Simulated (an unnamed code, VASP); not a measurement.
One calculation of ZnSe, two programs

The input POSCAR:

```
ZnSe
1.0
    0.0000000000      2.8338000000      2.8338000000
    2.8338000000      0.0000000000      2.8338000000
    2.8338000000      2.8338000000      0.0000000000
Zn Se
1 1
Direct
    0.0000000000      0.0000000000      0.0000000000
    0.2500000000      0.2500000000      0.2500000000
```

Contents of INCAR.step1:

```
SYSTEM = ZnSe
PREC = Accurate
ENCUT = 520
EDIFF = 1E-5
ISMEAR = 0
SIGMA = 0.1
LREAL = .False.
LASPH = .True.
NELM = 100
ALGO = Normal
ISIF = 2
LWAVE = .True.
LCHARG = .False.
GGA = PE
NBANDS = 16
```

Contents of INCAR.step2:

```
SYSTEM = ZnSe
PREC = Accurate
ENCUT = 520
EDIFF = 1E-6
ISMEAR = 0
SIGMA = 0.1
LREAL = .False.
LASPH = .True.
NELM = 100
ALGO = Normal
ISIF = 2
LWAVE = .False.
LCHARG = .False.
GGA = PE
LHFCALC = .True.
HFSCREEN = 0.2079
PRECFOCK = Normal
ISTART = 1
NBANDS = 16
```

The input KPOINTS:

```
regular mesh
0
Gamma
  6 6 6
  0 0 0
```

Input for the unnamed code:

```yaml
crystal:
  lattice:
    - [0.0, 2.8338, 2.8338]
    - [2.8338, 0.0, 2.8338]
    - [2.8338, 2.8338, 0.0]
  atoms:
    - { symbol: Zn, position: [0.0, 0.0, 0.0] }
    - { symbol: Se, position: [0.25, 0.25, 0.25] }
basis:
  ecutwfc: 420
kpoints:
  mp_grid: { grid: [6, 6, 6] }
hamiltonian:
  xc: hse06
scf:
  occupations: { method: gaussian, width: 0.1 }
output:
  forces: true
  stress: true
  eigenvalues: true
```

Alike in both runs: task single point; functional HSE06; k mesh 6 × 6 × 6; occupations gaussian, width 0.1 eV; no spin polarisation.

|  | VASP | unnamed code |
| --- | --- | --- |
| version | VASP 6.6.1 | unnamed code |
| potentials or method | VASP PAW PBE potentials, release 64 (Zn, Se) | scalar-relativistic, plane waves, PAW |
| plane-wave cutoff (eV) | 520 | 420 |
| valence electrons in the cell | 18 | 28 |

```tsv
	VASP	unnamed code	unnamed code less VASP
gap on the k mesh at the Fermi level (eV)	2.40	2.42	+0.011
least direct gap on the mesh (eV)	2.40	2.42	+0.011
pressure (GPa)	1.1	1.2	+0.01
```

VASP's potentials hold 18 valence electrons a cell and the unnamed code's 28, so a difference there can come from the potentials and not from the codes. The unnamed code's warnings: stress exchange threshold loose, stress scf threshold loose.

Cost of the runs:

|  | unnamed code | VASP |
| --- | --- | --- |
| wall time | 24 s | not given |
| run on | 4 threads | 1 core |
| processor | Arm Neoverse N1 | Intel Xeon 8259CL |
| launch command | `dft run input.yaml --threads 4 --pin off --max-ram 10240MiB --backend cpu --events-out ev --progress --plain --runs-dir out` | `mpirun -np 1 vasp_std > vasp.out` |

Each run was timed once on a shared host, so it is rough. A time includes anything else that the run computed. The unnamed code was a development build.
